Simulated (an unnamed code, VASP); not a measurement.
**ZrPbI6: VASP beside the unnamed code**

```
Zr Pb I
1.0
     5.15310    0.00000    0.00000
     0.00000    5.15310    0.00000
     0.00000    0.00000   10.17785
Zr Pb I
1 1 6
Direct
  0.00000 0.00000 0.00000
  0.00000 0.00000 0.50000
  0.50000 0.50000 0.00000
  0.50000 0.50000 0.50000
  0.50000 0.00000 0.21151
  0.50000 0.00000 0.78849
  0.00000 0.50000 0.21151
  0.00000 0.50000 0.78849
```

Alike in both runs: task single point; functional r2SCAN; dispersion rVV10; k mesh 6 × 6 × 4; occupations fermi-dirac, width 0.03 eV; no spin polarisation.

|  | VASP | unnamed code |
| --- | --- | --- |
| version | VASP 6.6.1 | unnamed code |
| potentials or method | VASP PAW PBE potentials, release 64 (Zr_sv, Pb_d, I) | plane waves, PAW |
| plane-wave cutoff (eV) | 520 | 500 |
| valence electrons in the cell | 68 | 128 |

|  | VASP | unnamed code | unnamed code less VASP |
| --- | --- | --- | --- |
| pressure (GPa) | 0.2 | 0.0 | -0.16 |
| rms of the force components (eV/Å) | 0.015 | 0.017 | +0.0021 |

VASP's potentials were made for PBE, not for r2SCAN. Atom by atom the forces differ by 0.002 eV/Å (rms over components). VASP's potentials hold 68 valence electrons a cell and the unnamed code's 128, so a difference there can come from the potentials and not from the codes.

Spin-orbit coupling is off throughout.

Cost of the runs:

- unnamed code: 37 s of wall time on 4 threads of an Arm Neoverse V2, started by `dft run input.yaml --threads 4 --pin off --max-ram 4608MiB --backend cpu --events-out ev --progress --plain --runs-dir out`.

Each run was timed once on a host shared with other jobs, which can slow it. A time includes anything else that the run computed. The unnamed code was a development build. These times show the scale of the cost.
